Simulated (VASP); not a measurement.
Set up this calculation in VASP 6.6.1, as the native input.

- Task: single point
- Functional: PBE
- Potentials or basis: VASP PAW PBE potentials, release 64 (Sn_d, O)
- Cutoff: 520 eV
- k mesh: 1 × 1 × 1
- Occupations: fermi-dirac, width 0.01 eV
- Spin: no spin polarisation
- Dipole correction: no
- Further INCAR settings: LREAL = Auto; ALGO = Normal; EDIFF = 1e-06; NBANDS = 466

The structure of Sn32O63 (a cell with a defect) lies in POSCAR:

```
Sn32O63
1.0
    0.0000000000      9.6543414900      6.4764427900
    9.6543414900      0.0000000000      6.4764427900
    9.6543414900      9.6543414900      0.0000000000
Sn O
32 63
Direct
    0.1248300148      0.1243186386      0.1264644938
    0.3587353615      0.3582523663      0.3927203445
   -0.0001275982      0.0003473176      0.0025573859
    0.2490736351      0.2490828537      0.2504037249
    0.1199774391      0.1202499590      0.6307313490
    0.3735678888      0.3738218678      0.8749016223
   -0.0001499269      0.0003636244      0.4989966898
    0.2490804768      0.2490659756      0.7524495612
    0.1243560146      0.6260769248      0.1266944586
    0.3744463791      0.8755155618      0.3744988501
    0.0025660748      0.4998066173     -0.0007541439
    0.2522635537      0.7478992224      0.2507229011
    0.1247011408      0.6257412174      0.6242340411
    0.3741183534      0.8758559400      0.8769002700
   -0.0029215481      0.5007730855      0.5014762144
    0.2503775342      0.7498275490      0.7504663876
    0.6258495185      0.1246898065      0.1266328759
    0.8751095789      0.3747113896      0.3745159924
    0.4994188139      0.0030860495     -0.0008464354
    0.7494328732      0.2507833273      0.2506263240
    0.6254780910      0.1251072469      0.6241126773
    0.8755242532      0.3743495221      0.8769450393
    0.5003850972     -0.0023587725      0.5014175643
    0.7497489766      0.2504334091      0.7504630281
    0.6420342785      0.6415067438      0.1094497049
    0.8758439577      0.8753573372      0.3754386920
    0.4998527760      0.5003961585     -0.0118813276
    0.7511683225      0.7511517497      0.2503611976
    0.6263948432      0.6266584552      0.6220677280
    0.8800245538      0.8802893052      0.8706767258
    0.4997136509      0.5005323499      0.5047260626
    0.7511539960      0.7511599000      0.7483223811
    0.0280224868      0.2219528550      0.3746033167
    0.2824166060      0.4728097055      0.1321922002
    0.2214621521      0.0280544503      0.3746368161
    0.4727665844      0.2830334989      0.1322595591
   -0.0003457893      0.0004906219      0.1545721549
    0.2433781153      0.2427594299      0.4089664290
   -0.0003562934      0.0004898544      0.3472025287
    0.2516432649      0.2513013462      0.0961075375
    0.0279549657      0.2217177409      0.8769773914
    0.2809452981      0.4720930840      0.6157820457
    0.2212509007      0.0279670809      0.8773995885
    0.4720313112      0.2817406526      0.6149434981
    0.0000298276      0.0002945789      0.6521771621
    0.2503544233      0.2499598858      0.9030386912
    0.0000259722      0.0002891699      0.8491246413
    0.2429961024      0.2425142467      0.6063483100
    0.0289985432      0.7219264873      0.3755312741
    0.2781953102      0.9712092260      0.1262927643
    0.2186719555      0.5233213201      0.3767762173
    0.4767655394      0.7815891260      0.1186438944
    0.0035186350      0.4991742947      0.1526030437
    0.2519198118      0.7482960799      0.4026194964
   -0.0042661134      0.5015670400      0.3481941797
    0.2516143553      0.7486009188      0.0984391418
    0.0293818946      0.7224547475      0.8748274717
    0.2777194678      0.9708046468      0.6264856517
    0.2236375065      0.5279666006      0.8747512351
    0.4722290025      0.7765613076      0.6261489667
   -0.0040747695      0.5015646887      0.6553326525
    0.2531861441      0.7469848154      0.9047050504
    0.0035434052      0.4991946109      0.8456459474
    0.2526149584      0.7475617142      0.5963915749
    0.5245025742      0.2202017575      0.3756997865
    0.7801555564      0.4756186801      0.1201953385
    0.7216772500      0.0283102289      0.3759569088
    0.9719478161      0.2784231457      0.1257701392
    0.4986327347      0.0042808408      0.1526547722
    0.7489051696      0.2513153542      0.4025820666
    0.5009813263     -0.0032931501      0.3482030545
    0.7491983634      0.2510190723      0.0984224721
    0.5279070814      0.2240490707      0.8745795629
    0.7761106826      0.4722730772      0.6263572138
    0.7222801548      0.0295259150      0.8748469010
    0.9706452624      0.2779120494      0.6264734034
    0.5010227864     -0.0032938472      0.6550520232
    0.7467161740      0.2534566384      0.9047068688
    0.4986113098      0.0044877070      0.8452656406
    0.7472965974      0.2528810016      0.5963657345
    0.5281464440      0.7193317260      0.3685581120
    0.7784739606      0.9722533086      0.1264510422
    0.7185336382      0.5282072444      0.3684633373
    0.9722412461      0.7789404392      0.1264218798
    0.4966656619      0.5035165693      0.2980016914
    0.7502679942      0.7498829861      0.4031265705
    0.7577951849      0.7572981029      0.0915395945
    0.5274410008      0.7178602026      0.8871322266
    0.7782334075      0.9721915353      0.6243942097
    0.7172452417      0.5274854324      0.8877521593
    0.9721600633      0.7787237733      0.6239646456
    0.4999256335      0.5002854716      0.6536719487
    0.7575268978      0.7568995116      0.8948336508
    0.4999327545      0.5002866885      0.8427233980
    0.7489199072      0.7485916611      0.5988110606
```

The input as run:

INCAR

```
  PREC = Accurate
  ENCUT = 520
  EDIFF = 1E-6
  ISMEAR = -1
  SIGMA = 0.01
  LREAL = Auto
  LASPH = T
  NELM = 120
  ALGO = Normal
  ISIF = 2
  LWAVE = F
  LCHARG = T
  GGA = PE
  LELF = T
  LVHAR = T
  NBANDS = 466
  GGA_COMPAT = F
```

KPOINTS

```
Automatic mesh
0
Gamma
  1 1 1
```

Potentials or basis: VASP PAW PBE potentials, release 64 (Sn_d, O).

Run with:

```bash
$ cat potpaw_PBE.64/Sn_d/POTCAR potpaw_PBE.64/O/POTCAR > POTCAR
$ mpirun -np 1 vasp_gam > vasp.out
```

It gave:

```yaml
Pressure: 3.4 GPa
Largest_force: 1.231 eV/Å
Band_gap_on_the_k_mesh: 2.27 eV
```

Caveat: the k points lie up to 0.67 Å⁻¹ apart; spin-orbit coupling is left out, which moves the levels of the heavy elements.

Wall time 37 min on 1 thread of AMD EPYC 7R43 64-Core Processor (Zen 3) (shared host), peak memory 1.6 GiB.
